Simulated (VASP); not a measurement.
# Si12N16O (a cell with a defect) in VASP: single point with PBE

Aim: the single point of Si12N16O (a cell with a defect) with PBE.

All numbers are computed with VASP 6.6.1; they aren't measurements. Logs are shortened: lines on timing, memory, paths and dates and some standing lists are left out, and cuts for length are marked.

## 1. The cell of the first run

The cell holds a defect, 29 atoms: a = 7.663 Å, b = 7.663 Å, c = 5.852 Å, α = 90.00°, β = 90.00°, γ = 120.00°.

## 2. Single point, PBE

INCAR reads:

```
  PREC = Accurate
  ENCUT = 1000
  EDIFF = 1E-6
  ISMEAR = -1
  SIGMA = 0.01
  LREAL = Auto
  LASPH = True
  NELM = 120
  ALGO = Normal
  ISIF = 2
  LWAVE = False
  LCHARG = False
  GGA = PE
  NBANDS = 87
  GGA_COMPAT = False
```

KPOINTS reads:

```
regular mesh
0
Gamma
  1 1 1
```

POSCAR reads:

```
Si12N16O
1.0
    7.6633883341      0.0000000029      0.0000000000
   -3.8316941696      6.6366889750      0.0000000000
    0.0000000000      0.0000000000      5.8522780000
Si N O
12 16 1
Direct
    0.2309917272      0.8247330317      0.3801250963
    0.4059846699      0.2276433767      0.1300996431
    0.8250018878      0.5927803569      0.1319805569
    0.1842180543      0.4093556210      0.3801028288
    0.5942302968      0.7655453603      0.3801310289
    0.7833649095      0.1871146280      0.1397580003
    0.2319212267      0.8214646319      0.8801414385
    0.4059365887      0.2276053773      0.6301428508
    0.8250437922      0.5928673062      0.6282911436
    0.1868443527      0.4124867030      0.8801160933
    0.6111384812      0.7659850298      0.8802018147
    0.7833503917      0.1871530037      0.6202886609
    0.3363784748      0.6703532820      0.3801660296
    0.6684737158      0.3308914987      0.1328899801
    0.9683708477      0.6717718584      0.3801231399
    0.2995743957      0.9650313701      0.1287609943
    0.6539978492      0.6800831912      0.1372294363
    0.3253257811      0.2874172129      0.3801266202
    0.0431908596      0.3413199960      0.1300203006
    0.7175339653      0.0343205820      0.3800254922
    0.3463295798      0.6736117022      0.8801267606
    0.6684618843      0.3309436812      0.6273410297
    0.9664885746      0.6657719915      0.8801455333
    0.2995686575      0.9650135485      0.6314997657
    0.6542950385      0.6804757113      0.6231037086
    0.3368616118      0.2985795036      0.8801150131
    0.0431748312      0.3411737021      0.6301869236
    0.7203817296      0.0501311641      0.8800176204
   -0.1310738877     -0.0236858214     -0.1193763939
```

Potentials or basis: VASP PAW PBE potentials, release 64 (Si, N_h, O_h).

The run is started by

```bash
$ cat potpaw_PBE.64/Si/POTCAR potpaw_PBE.64/N_h/POTCAR potpaw_PBE.64/O_h/POTCAR > POTCAR
$ mpirun -np 1 vasp_gam > vasp.out
```

OUTCAR:

```text
PREC = Accurate
   ENCUT = 1000
   EDIFF = 1E-6
   ISMEAR = -1
   LREAL = Auto
   LASPH = True
   NELM = 120
   ISIF = 2
   GGA = PE

 ion  position               nearest neighbor table
   1  0.231  0.825  0.380-  13 1.73  24 1.74  16 1.74  15 1.75   7 2.93   7 2.93   4 3.02   5 3.04
                             8 3.05   2 3.05   9 3.07   3 3.07
   2  0.406  0.228  0.130-  26 1.73  18 1.74  16 1.75  14 1.76   8 2.93   8 2.93   3 3.03   1 3.05
                             4 3.06  10 3.06   6 3.06   7 3.08
   3  0.825  0.593  0.132-  15 1.74  17 1.74  23 1.75  14 1.75   9 2.90   9 2.95   6 2.96  11 2.97
                             2 3.03   5 3.05   1 3.07   7 3.08
   4  0.184  0.409  0.380-  19 1.74  27 1.74  13 1.74  18 1.75  10 2.93  10 2.93   5 2.96  12 3.01
                             6 3.01   1 3.02   2 3.06   8 3.06
   5  0.594  0.766  0.380-  25 1.72  17 1.72  13 1.73  20 1.79  11 2.93  11 2.93   4 2.96   1 3.04
                             9 3.05   3 3.05  12 3.14   6 3.14
   6  0.783  0.187  0.140-  14 1.72  19 1.74  20 1.74  28 1.77  12 2.81   3 2.96   4 3.01  12 3.04
                             2 3.06  10 3.08   5 3.14
   7  0.232  0.821  0.880-  16 1.74  24 1.74  21 1.75  23 1.77   1 2.93   1 2.93  10 2.98   8 3.07
                             2 3.08   9 3.08   3 3.08  11 3.14
   8  0.406  0.228  0.630-  26 1.73  18 1.74  24 1.75  22 1.76   2 2.93   2 2.93   9 3.03   1 3.05
                             4 3.06  10 3.06  12 3.06   7 3.07
   9  0.825  0.593  0.628-  15 1.74  25 1.74  23 1.75  22 1.75   3 2.90   3 2.95  12 2.96  11 2.97
[... 7 lines left out ...]
  13  0.336  0.670  0.380-   5 1.73   1 1.73   4 1.74
  14  0.668  0.331  0.133-   6 1.72   3 1.75   2 1.76
  15  0.968  0.672  0.380-   9 1.74   3 1.74   1 1.75
  16  0.300  0.965  0.129-   7 1.74   1 1.74   2 1.75
  17  0.654  0.680  0.137-   5 1.72  11 1.74   3 1.74
  18  0.325  0.287  0.380-   8 1.74   2 1.74   4 1.75
  19  0.043  0.341  0.130-   6 1.74   4 1.74  10 1.75
  20  0.718  0.034  0.380-   6 1.74  12 1.74   5 1.79
  21  0.346  0.674  0.880-   7 1.75  10 1.75  11 1.78
  22  0.668  0.331  0.627-  12 1.72   9 1.75   8 1.76
  23  0.966  0.666  0.880-   9 1.75   3 1.75   7 1.77
  24  0.300  0.965  0.631-   7 1.74   1 1.74   8 1.75
  25  0.654  0.680  0.623-   5 1.72  11 1.74   9 1.74
  26  0.337  0.299  0.880-   8 1.73   2 1.73  10 1.76
  27  0.043  0.341  0.630-  12 1.74   4 1.74  10 1.75
  28  0.720  0.050  0.880-  29 1.50   6 1.77  12 1.77  11 1.90
  29  0.869  0.976  0.881-  28 1.50  11 1.82

  LATTYP: Found a hexagonal cell.
 ALAT       =     7.6633883341
 C/A-ratio  =     0.7636671593

  Lattice vectors:

 A1 = (   7.6633883341,   0.0000000029,   0.0000000000)
 A2 = (  -3.8316941696,   6.6366889750,   0.0000000000)
 A3 = (   0.0000000000,   0.0000000000,   5.8522780000)

Analysis of symmetry for initial positions (statically):
=====================================================================
 Subroutine PRICEL returns:
[... 165 lines left out ...]
   NUPDOWN=      -1.0000    fix difference up-down
   EMIN   =  10.00;   EMAX   =-10.00  energy-range for DOS
   EFERMI =   0.00;   METHOD = LEGACY
   ISMEAR =    -1;   SIGMA  =   0.01  broadening in eV -4-tet -1-fermi 0-gaus
   EFERMI_NEDOS =   21; number of points for ismear=-14 and -15
   IALGO  =     38    algorithm
   IMIX   =      4    mixing-type and parameters
     AMIX     =   0.40;   BMIX     =  1.00
     AMIX_MAG =   1.60;   BMIX_MAG =  1.00
  volume/ion in A,a.u.               =      10.26        69.26
  Fermi-wavevector in a.u.,A,eV,Ry     =   1.254712  2.371062 21.419678  1.574302
  Thomas-Fermi vector in A             =   2.388504
   LORBIT       =      0    0 simple, 1 ext, 2 COOP (PROOUT), +10 PAW based schemes
   GGA     = PE    functional components
   LHFCALC =     F    Hartree Fock is set to
   AEXX    =    0.0000 exact exchange contribution
   IVDW    =     0    specifies the selected vdW correction
   LEPSILON=     F    determine dielectric tensor
   LRPA    =     F    only Hartree local field effects (RPA)
 non-spin polarized calculation
  energy-cutoff  :     1000.00
  volume of cell :      297.64
 maximum number of plane-waves:     10666
 NGX is ok and might be reduce to    80
   NGX = 39   NGY = 39   NGZ = 31

 number of electron     134.0000002 magnetization

 Free energy of the ion-electron system (eV)
  ---------------------------------------------------
  ext. energy  EPLUGINS =         0.00000000
  ---------------------------------------------------
  free energy    TOTEN  =      -228.46577845 eV

  energy without entropy =     -228.46577845  energy(sigma->0) =     -228.46577845

 E-fermi :   7.5132     XC(G=0): -10.8893

 val. band max:        7.2229466335   @ k =   0.0000   0.0000   0.0000
 cond. band min:      10.9325846934   @ k =   0.0000   0.0000   0.0000
 fundamental gap:      3.7096380599
 Fermi energy:         7.5132064938

 k-point     1 :       0.0000    0.0000    0.0000
  band No.  band energies     occupation
      1     -13.9903      2.00000
      2     -10.7324      2.00000
      3      -9.5565      2.00000
      4      -9.2576      2.00000
      5      -8.8960      2.00000
      6      -8.7833      2.00000
[... 71 lines left out ...]
     78      12.6778      0.00000
     79      13.2805      0.00000
 [bands above 79 left out]

------------------------ aborting loop because EDIFF is reached ----------------------------------------

  FORCE on cell =-STRESS in cart. coord.  units (eV):
  Direction    XX          YY          ZZ          XY          YZ          ZX
  --------------------------------------------------------------------------------------
  -------------------------------------------------------------------------------------
  Total       -8.2135860     -2.3855681     25.9955182     -2.6957792     -0.0130288     -0.0055512
  in kB      -44.2126089    -12.8411865    139.9303160    -14.5110102     -0.0701320     -0.0298815
  external PRESSURE =      27.6255069 kB  Pullay stress =       0.0000000 kB

 VOLUME and BASIS-vectors are now :
 -----------------------------------------------------------------------------
  energy-cutoff  :     1000.00
  volume of cell :      297.64
      direct lattice vectors                 reciprocal lattice vectors
     7.663388334  0.000000003  0.000000000     0.130490581  0.075338772  0.000000000
    -3.831694170  6.636688975  0.000000000    -0.000000000  0.150677545  0.000000000
     0.000000000  0.000000000  5.852278000     0.000000000  0.000000000  0.170873632

 POSITION                                       TOTAL-FORCE (eV/Angst)
 -----------------------------------------------------------------------------------
     -1.38995      5.47350      2.22460        -0.006058     -0.002661     -0.009350
      2.23896      1.51080      0.76138        -0.008610      0.002725      0.010859
      4.05096      3.93410      0.77239         0.003370     -0.004677     -0.003918
     -0.15679      2.71677      2.22447        -0.000497     -0.003227     -0.011677
      1.62048      5.08069      2.22463         0.001573     -0.004257     -0.002575
      5.28626      1.24182      0.81790         0.002039     -0.010875     -0.009350
[... 21 lines left out ...]
      5.32848      0.33270      5.15011        -0.030618      0.020687      0.002981
      2.91798      6.47949      5.15365         0.058575     -0.000678     -0.000077
 -----------------------------------------------------------------------------------
    total drift:                                0.000568     -0.025987     -0.004643

  FREE ENERGIE OF THE ION-ELECTRON SYSTEM (eV)
  ---------------------------------------------------
  free  energy   TOTEN  =      -228.4657784500 eV

  energy  without entropy=     -228.4657784500  energy(sigma->0) =     -228.46577845
```

OSZICAR:

```text
N       E                     dE             d eps       ncg     rms          rms(c)
DAV:   1     0.158570065938E+04    0.15857E+04   -0.11028E+05   174   0.256E+03
DAV:   2    -0.165427292944E+02   -0.16022E+04   -0.15040E+04   245   0.412E+02
DAV:   3    -0.249805717787E+03   -0.23326E+03   -0.23031E+03   212   0.157E+02
DAV:   4    -0.261924927734E+03   -0.12119E+02   -0.12074E+02   204   0.358E+01
DAV:   5    -0.262446192465E+03   -0.52126E+00   -0.52074E+00   228   0.743E+00    0.414E+01
DAV:   6    -0.228645431839E+03    0.33801E+02   -0.12728E+02   204   0.318E+01    0.172E+01
DAV:   7    -0.228530834462E+03    0.11460E+00   -0.85181E+00   236   0.856E+00    0.690E+00
DAV:   8    -0.228448787278E+03    0.82047E-01   -0.59232E-01   244   0.320E+00    0.259E+00
DAV:   9    -0.228462450762E+03   -0.13663E-01   -0.17258E-01   212   0.168E+00    0.573E-01
DAV:  10    -0.228462369668E+03    0.81094E-04   -0.25223E-02   268   0.730E-01    0.327E-01
DAV:  11    -0.228465500797E+03   -0.31311E-02   -0.11531E-02   204   0.404E-01    0.195E-01
DAV:  12    -0.228465612383E+03   -0.11159E-03   -0.83105E-04   236   0.148E-01    0.102E-01
DAV:  13    -0.228465764680E+03   -0.15230E-03   -0.11044E-03   228   0.125E-01    0.430E-02
DAV:  14    -0.228465767288E+03   -0.26077E-05   -0.15862E-04   244   0.539E-02    0.174E-02
DAV:  15    -0.228465773013E+03   -0.57254E-05   -0.49851E-05   204   0.250E-02    0.753E-03
DAV:  16    -0.228465777878E+03   -0.48654E-05   -0.10290E-05   220   0.113E-02    0.363E-03
DAV:  17    -0.228465778450E+03   -0.57156E-06   -0.71986E-07   156   0.404E-03
   1 F= -.22846578E+03 E0= -.22846578E+03  d E =-.148811E-12
```

It took 3.7 min on 1 thread of AMD EPYC, shared host; peak memory 0.67 GiB.

Results:

```
Free energy   : -228.4658 eV
Pressure      : 2.8 GPa
Largest force : 0.059 eV/Å
```

Forces in eV/Å, atoms in the order of the input:
```
Si  -0.006 -0.003 -0.009
Si  -0.009  0.003  0.011
Si   0.003 -0.005 -0.004
Si   0.000 -0.003 -0.012
Si   0.002 -0.004 -0.003
Si   0.002 -0.011 -0.009
Si  -0.002  0.002  0.003
Si  -0.006  0.003  0.009
Si   0.002  0.001 -0.006
Si  -0.007 -0.005  0.004
Si  -0.004 -0.022  0.001
Si   0.003 -0.007  0.014
N    0.003  0.001  0.002
N   -0.005  0.002 -0.001
N    0.001 -0.002 -0.002
N   -0.003  0.000 -0.001
N   -0.001  0.010  0.002
N    0.002  0.002  0.001
N    0.003  0.001 -0.003
N   -0.001 -0.002 -0.001
N   -0.003  0.004  0.000
N   -0.004  0.002  0.000
N    0.006  0.004  0.001
N   -0.003  0.001  0.001
N   -0.001  0.007 -0.003
N   -0.002 -0.002  0.000
N    0.003  0.003  0.001
N   -0.031  0.021  0.003
O    0.059 -0.001  0.000
```

Caveat: the k points lie up to 1.07 Å⁻¹ apart, too coarse for converged energies, forces and pressures.
